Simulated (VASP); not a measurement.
# Ba (Fm-3m) in VASP: further runs

Ba is run at these levels: PBEsol; tasks: single point.

Everything below comes from runs of VASP 6.6.1. Logs are shortened: lines on timing, memory, paths and dates and some standing lists are left out, and cuts for length are marked.

**1. The cell of the first run**

It takes space group Fm-3m (No. 225, cubic). The conventional cell has a = 6.550 Å, b = 6.550 Å, c = 6.550 Å, α = 90.00°, β = 90.00°, γ = 90.00°.

This isn't the form of Ba at room conditions, which is bcc.

**2. Single point, PBEsol**

INCAR

```
PREC = Accurate
ENCUT = 500
EDIFF = 1E-6
ISMEAR = 1
SIGMA = 0.15
LREAL = F
LASPH = T
NELM = 120
ALGO = Normal
ISIF = 2
LWAVE = F
LCHARG = F
GGA = PS
NBANDS = 11
GGA_COMPAT = F
```

KPOINTS

```
Automatic mesh
0
Gamma
  8 8 8
```

POSCAR

```
Ba
1.0
    0.0000000000      3.2752049442      3.2752049442
    3.2752049442      0.0000000000      3.2752049442
    3.2752049442      3.2752049442      0.0000000000
Ba
1
Direct
    0.0000000000      0.0000000000      0.0000000000
```

Potentials or basis: VASP PAW PBE potentials, release 64 (Ba_sv).

Run with:

```bash
cat potpaw_PBE.64/Ba_sv/POTCAR > POTCAR
mpirun -np 1 vasp_std > vasp.out
```

OUTCAR:

```text
PREC = Accurate
   ENCUT = 500
   EDIFF = 1E-6
   ISMEAR = 1
   LREAL = F
   LASPH = T
   NELM = 120
   ISIF = 2
   GGA = PS

 ion  position               nearest neighbor table
   1  0.000  0.000  0.000-

  LATTYP: Found a face centered cubic cell.
 ALAT       =     6.5504098884

  Lattice vectors:

 A1 = (   0.0000000000,   3.2752049442,   3.2752049442)
 A2 = (   3.2752049442,   0.0000000000,   3.2752049442)
 A3 = (   3.2752049442,   3.2752049442,   0.0000000000)

Analysis of symmetry for initial positions (statically):
=====================================================================
 Subroutine PRICEL returns:
 Original cell was already a primitive cell.

 Routine SETGRP: Setting up the symmetry group for a
 face centered cubic supercell.

 Subroutine GETGRP returns: Found 48 space group operations
 (whereof 48 operations were pure point group operations)
 out of a pool of 48 trial point group operations.

The static configuration has the point symmetry O_h .

Analysis of symmetry for dynamics (positions and initial velocities):
=====================================================================
 Subroutine PRICEL returns:
 Original cell was already a primitive cell.

 Routine SETGRP: Setting up the symmetry group for a
 face centered cubic supercell.

 Subroutine GETGRP returns: Found 48 space group operations
 (whereof 48 operations were pure point group operations)
 out of a pool of 48 trial point group operations.

The dynamic configuration has the point symmetry O_h .

 Subroutine INISYM returns: Found 48 space group operations
 (whereof 48 operations are pure point group operations),
 and found     1 'primitive' translations

----------------------------------------------------------------------------------------

                                     Primitive cell

  volume of cell :      70.2660

  direct lattice vectors                    reciprocal lattice vectors
     0.000000000  3.275204944  3.275204944    -0.152662202  0.152662202  0.152662202
     3.275204944  0.000000000  3.275204944     0.152662202 -0.152662202  0.152662202
     3.275204944  3.275204944  0.000000000     0.152662202  0.152662202 -0.152662202

  length of vectors
     4.631839252  4.631839252  4.631839252     0.264418691  0.264418691  0.264418691

  position of ions in fractional coordinates (direct lattice)
     0.000000000  0.000000000  0.000000000

  ion indices of the primitive-cell ions
   primitive index   ion index
                 1           1

----------------------------------------------------------------------------------------

 KPOINTS: Automatic mesh

Automatic generation of k-mesh.
 Grid dimensions read from file:
 generate k-points for:    8    8    8

 Generating k-lattice:

  Cartesian coordinates                     Fractional coordinates (reciprocal lattice)
    -0.019082775  0.019082775  0.019082775     0.125000000  0.000000000  0.000000000
     0.019082775 -0.019082775  0.019082775     0.000000000  0.125000000  0.000000000
     0.019082775  0.019082775 -0.019082775     0.000000000  0.000000000  0.125000000

  Length of vectors
     0.033052336  0.033052336  0.033052336

  Shift w.r.t. Gamma in fractional coordinates (k-lattice)
     0.000000000  0.000000000  0.000000000

 Subroutine IBZKPT returns following result:
 ===========================================

 Found     29 irreducible k-points:

 Following reciprocal coordinates:
            Coordinates               Weight
  0.000000  0.000000  0.000000      1.000000
  0.125000  0.000000  0.000000      8.000000
  0.250000  0.000000  0.000000      8.000000
  0.375000  0.000000  0.000000      8.000000
  0.500000  0.000000  0.000000      4.000000
  0.125000  0.125000  0.000000      6.000000
[... 16 lines left out ...]
  0.500000  0.250000  0.125000     48.000000
 -0.375000  0.250000  0.125000     24.000000
 [... further k-points ...]
   k-points           NKPTS =     29   k-points in BZ     NKDIM =     29   number of bands    NBANDS=     11
   number of dos      NEDOS =    301   number of ions     NIONS =      1
   total plane-waves  NPLWV =  46656
   dimension x,y,z NGX =    36 NGY =   36 NGZ =   36
   dimension x,y,z NGXF=    72 NGYF=   72 NGZF=   72
   ions per type =               1
   NGX,Y,Z   is equivalent  to a cutoff of  12.92, 12.92, 12.92 a.u.
   NGXF,Y,Z  is equivalent  to a cutoff of  25.84, 25.84, 25.84 a.u.
 SYSTEM =  unknown system
   PREC   = accura    normal or accurate (medium, high low for compatibility)
   ISTART =      0    job   : 0-new  1-cont  2-samecut
   ICHARG =      2    charge: 1-file 2-atom 10-const
   ISPIN  =      1    spin polarized calculation?
   LNONCOLLINEAR =      F non collinear calculations
   LSORBIT =      F    spin-orbit coupling
   LASPH  =      T    aspherical Exc in radial PAW
   ENCUT  =  500.0 eV  36.75 Ry    6.06 a.u.   8.44  8.44  8.44*2*pi/ulx,y,z
   NELM   =    120;   NELMIN=  2; NELMDL= -5     # of ELM steps
   EDIFF  = 0.1E-05   stopping-criterion for ELM
   LREAL  =      F    real-space projection
   EDIFFG = 0.1E-04   stopping-criterion for IOM
   NSW    =      0    number of steps for IOM
   IBRION =     -1    ionic relax: 0-MD 1-quasi-New 2-CG
   NFREE  =      0    steps in history (QN), initial steepest desc. (CG)
   ISIF   =      2    stress and relaxation
   ISYM   =      2    0-nonsym 1-usesym 2-fastsym
   POTIM  = 0.5000    time-step for ionic-motion
   TEBEG  =    0.0;   TEEND  =   0.0 temperature during run
   PSTRESS=    0.0 pullay stress
   NELECT =      10.0000    total number of electrons
   NUPDOWN=      -1.0000    fix difference up-down
   EMIN   =  10.00;   EMAX   =-10.00  energy-range for DOS
   EFERMI =   0.00;   METHOD = LEGACY
   ISMEAR =     1;   SIGMA  =   0.15  broadening in eV -4-tet -1-fermi 0-gaus
   EFERMI_NEDOS =   21; number of points for ismear=-14 and -15
   IALGO  =     38    algorithm
   IMIX   =      4    mixing-type and parameters
     AMIX     =   0.40;   BMIX     =  1.00
     AMIX_MAG =   1.60;   BMIX_MAG =  1.00
  volume/ion in A,a.u.               =      70.27       474.18
  Fermi-wavevector in a.u.,A,eV,Ry     =   0.854725  1.615196  9.939799  0.730555
  Thomas-Fermi vector in A             =   1.971365
   LORBIT       =      0    0 simple, 1 ext, 2 COOP (PROOUT), +10 PAW based schemes
   GGA     = PS    functional components
   LHFCALC =     F    Hartree Fock is set to
   AEXX    =    0.0000 exact exchange contribution
   IVDW    =     0    specifies the selected vdW correction
   LEPSILON=     F    determine dielectric tensor
   LRPA    =     F    only Hartree local field effects (RPA)
 non-spin polarized calculation
 Methfessel and Paxton  Order N= 1 SIGMA  =   0.15
  energy-cutoff  :      500.00
  volume of cell :       70.27
 maximum number of plane-waves:      1812
 NGX is ok and might be reduce to    36

 number of electron      10.0000000 magnetization

 number of electron       9.9999999 magnetization

 Free energy of the ion-electron system (eV)
  ---------------------------------------------------
  ext. energy  EPLUGINS =         0.00000000
  ---------------------------------------------------
  free energy    TOTEN  =        -2.08559340 eV

  energy without entropy =       -2.08667640  energy(sigma->0) =       -2.08595440

 E-fermi :   1.2385     XC(G=0):  -7.1603

 val. band max:        1.2217577328   @ k =  -0.2500   0.3750   0.1250
 cond. band min:       1.2678220373   @ k =   0.5000   0.3750   0.0000
 fundamental gap:      0.0460643046
 Fermi energy:         1.2384758352

 k-point     1 :       0.0000    0.0000    0.0000
  band No.  band energies     occupation
      1     -27.8472      2.00000
      2     -12.8315      2.00000
      3     -12.8315      2.00000
      4     -12.8315      2.00000
      5      -1.5057      2.00000
      6       2.8795     -0.00000
      7       2.8795     -0.00000
      8       2.8795     -0.00000
      9       4.2624      0.00000
     10       4.2624      0.00000
     11       6.9871      0.00000

 k-point     2 :       0.1250    0.0000    0.0000
  band No.  band energies     occupation
      1     -27.8436      2.00000
      2     -12.8811      2.00000
      3     -12.8380      2.00000
      4     -12.8380      2.00000
      5      -1.2648      2.00000
      6       2.6031     -0.00000
      7       2.9862     -0.00000
      8       2.9862     -0.00000
      9       4.1361     -0.00000
     10       4.1361     -0.00000
     11       7.5111      0.00000

 k-point     3 :       0.2500    0.0000    0.0000
  band No.  band energies     occupation
      1     -27.8350      2.00000
      2     -12.9973      2.00000
      3     -12.8535      2.00000
      4     -12.8535      2.00000
      5      -0.6381      2.00000
      6       2.1471     -0.00000
      7       3.0385     -0.00000
      8       3.0385     -0.00000
      9       4.2250     -0.00000
     10       4.2250     -0.00000
     11       7.0672      0.00000

 k-point     4 :       0.3750    0.0000    0.0000
  band No.  band energies     occupation
      1     -27.8263      2.00000
      2     -13.1091      2.00000
      3     -12.8688      2.00000
      4     -12.8688      2.00000
      5       0.0389      2.00000
      6       1.9558     -0.00000
      7       2.8532     -0.00000
      8       2.8532     -0.00000
      9       4.8610      0.00000
     10       4.8610      0.00000
     11       6.5300      0.00000

 k-point     5 :       0.5000    0.0000    0.0000
  band No.  band energies     occupation
      1     -27.8227      2.00000
      2     -13.1542      2.00000
      3     -12.8751      2.00000
      4     -12.8751      2.00000
      5       0.2986      2.00000
      6       2.0236     -0.00000
      7       2.7573     -0.00000
      8       2.7573     -0.00000
      9       5.3118      0.00000
     10       5.3118      0.00000
     11       6.4959      0.00000
[... 211 lines left out ...]
 k-point    21 :       0.5000    0.5000    0.0000
  band No.  band energies     occupation
      1     -27.8147      2.00000
      2     -13.1345      2.00000
      3     -12.9485      2.00000
      4     -12.9485      2.00000
      5       0.5288      2.00000
      6       1.1402      1.88671
      7       2.9112     -0.00000
      8       5.3233      0.00000
      9       5.6266      0.00000
     10       5.6266      0.00000
     11       6.3410      0.00000

 k-point    22 :       0.3750    0.2500    0.1250
  band No.  band energies     occupation
      1     -27.8285      2.00000
      2     -13.0249      2.00000
      3     -12.9133      2.00000
      4     -12.8736      2.00000
      5      -0.1112      2.00000
      6       1.8476     -0.00000
      7       2.5429     -0.00000
      8       3.5951     -0.00000
      9       3.7185     -0.00000
     10       5.0509      0.00000
     11       7.8364      0.00000

 k-point    23 :       0.5000    0.2500    0.1250
  band No.  band energies     occupation
      1     -27.8216      2.00000
      2     -13.0847      2.00000
      3     -12.9490      2.00000
      4     -12.8921      2.00000
      5       0.5846      2.00000
      6       1.7089     -0.00009
      7       2.1664     -0.00000
      8       3.4051     -0.00000
      9       4.4654      0.00000
     10       5.6553      0.00000
     11       6.6925      0.00000

 k-point    24 :      -0.3750    0.2500    0.1250
  band No.  band energies     occupation
      1     -27.8187      2.00000
      2     -13.1102      2.00000
      3     -12.9603      2.00000
      4     -12.9022      2.00000
      5       0.9270      2.01239
      6       1.5674     -0.00816
      7       2.2302     -0.00000
      8       3.2850     -0.00000
      9       4.9166      0.00000
     10       5.7981      0.00000
     11       6.0253      0.00000

 [... further k-points ...]

------------------------ aborting loop because EDIFF is reached ----------------------------------------

  FORCE on cell =-STRESS in cart. coord.  units (eV):
  Direction    XX          YY          ZZ          XY          YZ          ZX
  --------------------------------------------------------------------------------------
  -------------------------------------------------------------------------------------
  Total       -0.5275324     -0.5275324     -0.5275324     -0.0000000     -0.0000000      0.0000000
  in kB      -12.0285778    -12.0285778    -12.0285778     -0.0000000     -0.0000000      0.0000000
  external PRESSURE =     -12.0285778 kB  Pullay stress =       0.0000000 kB

 VOLUME and BASIS-vectors are now :
 -----------------------------------------------------------------------------
  energy-cutoff  :      500.00
  volume of cell :       70.27
      direct lattice vectors                 reciprocal lattice vectors
     0.000000000  3.275204944  3.275204944    -0.152662202  0.152662202  0.152662202
     3.275204944  0.000000000  3.275204944     0.152662202 -0.152662202  0.152662202
     3.275204944  3.275204944  0.000000000     0.152662202  0.152662202 -0.152662202

 POSITION                                       TOTAL-FORCE (eV/Angst)
 -----------------------------------------------------------------------------------
      0.00000      0.00000      0.00000         0.000000      0.000000     -0.000000
 -----------------------------------------------------------------------------------
    total drift:                               -0.000000      0.000000      0.000000

  FREE ENERGIE OF THE ION-ELECTRON SYSTEM (eV)
  ---------------------------------------------------
  free  energy   TOTEN  =        -2.0855933960 eV

  energy  without entropy=       -2.0866764025  energy(sigma->0) =       -2.08595440
```

It took 12 s on 1 thread of Intel Xeon 8481C, shared host; peak memory 0.2 GiB.

Results:

- Free energy: -2.0856 eV
- Pressure: -1.2 GPa
- Band gap on the k mesh: zero (bands 5 and 6 overlap by 0.08 eV)

Levels at points of the mesh, in eV from the Fermi level:
```csv
k point,band 2,band 3,band 4,band 5,band 6,band 7,band 8,band 9
"(0.00, 0.00, 0.00)",-14.07,-14.07,-14.07,-2.74,1.64,1.64,1.64,3.02
"(0.50, 0.00, 0.00)",-14.39,-14.11,-14.11,-0.94,0.79,1.52,1.52,4.07
"(0.50, 0.50, 0.00)",-14.37,-14.19,-14.19,-0.71,-0.10,1.67,4.08,4.39
```

Caveat: the PAW data sets were made with another functional, which shifts forces and pressure a little; spin-orbit coupling is left out, which moves the levels of the heavy elements.

**3. Single point, PBEsol**

This run uses another cell than the first one, of 66.21 Å³/atom.

INCAR

```
SYSTEM = Ba
PREC = Accurate ; ENCUT = 500
EDIFF = 1E-6 ; ISMEAR = 1
SIGMA = 0.15 ; LREAL = .FALSE.
LASPH = .TRUE. ; NELM = 120
ALGO = Normal ; ISIF = 2
LWAVE = .FALSE. ; LCHARG = .FALSE.
GGA = PS ; NBANDS = 11
GGA_COMPAT = .FALSE.
```

KPOINTS

```
regular mesh
0
G
  8 8 8
  0 0 0
```

POSCAR

```
Ba
1.0
    0.0000000000      3.2109686080      3.2109686080
    3.2109686080      0.0000000000      3.2109686080
    3.2109686080      3.2109686080      0.0000000000
Ba
1
Direct
    0.0000000000      0.0000000000      0.0000000000
```

Potentials or basis: VASP PAW PBE potentials, release 64 (Ba_sv).

Run with:

```bash
cat potpaw_PBE.64/Ba_sv/POTCAR > POTCAR
mpirun -np 1 vasp_std > vasp.out
```

OUTCAR:

```text
SYSTEM = Ba
   PREC = Accurate
   ENCUT = 500
   EDIFF = 1E-6
   ISMEAR = 1
   LREAL = .FALSE.
   LASPH = .TRUE.
   NELM = 120
   ISIF = 2
   GGA = PS

 ion  position               nearest neighbor table
   1  0.000  0.000  0.000-

  LATTYP: Found a face centered cubic cell.
 ALAT       =     6.4219372160

  Lattice vectors:

 A1 = (   0.0000000000,   3.2109686080,   3.2109686080)
 A2 = (   3.2109686080,   0.0000000000,   3.2109686080)
 A3 = (   3.2109686080,   3.2109686080,   0.0000000000)

[... 514 lines left out ...]
     11       6.5535      0.00000

 [... further k-points ...]

------------------------ aborting loop because EDIFF is reached ----------------------------------------

  FORCE on cell =-STRESS in cart. coord.  units (eV):
  Direction    XX          YY          ZZ          XY          YZ          ZX
  --------------------------------------------------------------------------------------
  -------------------------------------------------------------------------------------
  Total       -0.3699021     -0.3699021     -0.3699021      0.0000000      0.0000000     -0.0000000
  in kB       -8.9507456     -8.9507456     -8.9507456      0.0000000      0.0000000     -0.0000000
  external PRESSURE =      -8.9507456 kB  Pullay stress =       0.0000000 kB

 VOLUME and BASIS-vectors are now :
 -----------------------------------------------------------------------------
  energy-cutoff  :      500.00
  volume of cell :       66.21
      direct lattice vectors                 reciprocal lattice vectors
     0.000000000  3.210968608  3.210968608    -0.155716253  0.155716253  0.155716253
     3.210968608  0.000000000  3.210968608     0.155716253 -0.155716253  0.155716253
     3.210968608  3.210968608  0.000000000     0.155716253  0.155716253 -0.155716253

 POSITION                                       TOTAL-FORCE (eV/Angst)
 -----------------------------------------------------------------------------------
      0.00000      0.00000      0.00000        -0.000000      0.000000      0.000000
 -----------------------------------------------------------------------------------
    total drift:                               -0.000000      0.000000      0.000000

  FREE ENERGIE OF THE ION-ELECTRON SYSTEM (eV)
  ---------------------------------------------------
  free  energy   TOTEN  =        -2.1122964518 eV

  energy  without entropy=       -2.1129394680  energy(sigma->0) =       -2.11251079
```

OSZICAR:

```text
N       E                     dE             d eps       ncg     rms          rms(c)
DAV:   1     0.546413651691E+02    0.54641E+02   -0.41106E+03   638   0.723E+02
DAV:   2     0.679729687709E+00   -0.53962E+02   -0.52291E+02   790   0.137E+02
DAV:   3    -0.203620527021E+01   -0.27159E+01   -0.27010E+01   818   0.316E+01
DAV:   4    -0.211185957773E+01   -0.75654E-01   -0.75574E-01   811   0.519E+00
DAV:   5    -0.211413654203E+01   -0.22770E-02   -0.22768E-02   833   0.758E-01    0.148E+00
DAV:   6    -0.211305981522E+01    0.10767E-02   -0.31341E-03   768   0.508E-01    0.873E-01
DAV:   7    -0.211226387335E+01    0.79594E-03   -0.44390E-03   719   0.673E-01    0.398E-02
DAV:   8    -0.211229413844E+01   -0.30265E-04   -0.19682E-04  1014   0.833E-02    0.206E-02
DAV:   9    -0.211229640841E+01   -0.22700E-05   -0.27637E-06   734   0.160E-02    0.414E-03
DAV:  10    -0.211229645181E+01   -0.43404E-07   -0.24961E-06   731   0.995E-03
   1 F= -.21122965E+01 E0= -.21125108E+01  d E =0.643016E-03
```

It took 25 s on 1 thread of Intel Xeon 8481C, shared host; peak memory 0.2 GiB.

Results:

```yaml
Free_energy: -2.1123 eV
Pressure: -0.9 GPa
Band_gap_on_the_k_mesh: zero (bands 5 and 6 overlap by 0.17 eV)
```

Caveat: the PAW data sets were made with another functional, which shifts forces and pressure a little; spin-orbit coupling is left out, which moves the levels of the heavy elements.

The gap in the log of VASP goes by the Fermi energy; the results here count the filled bands.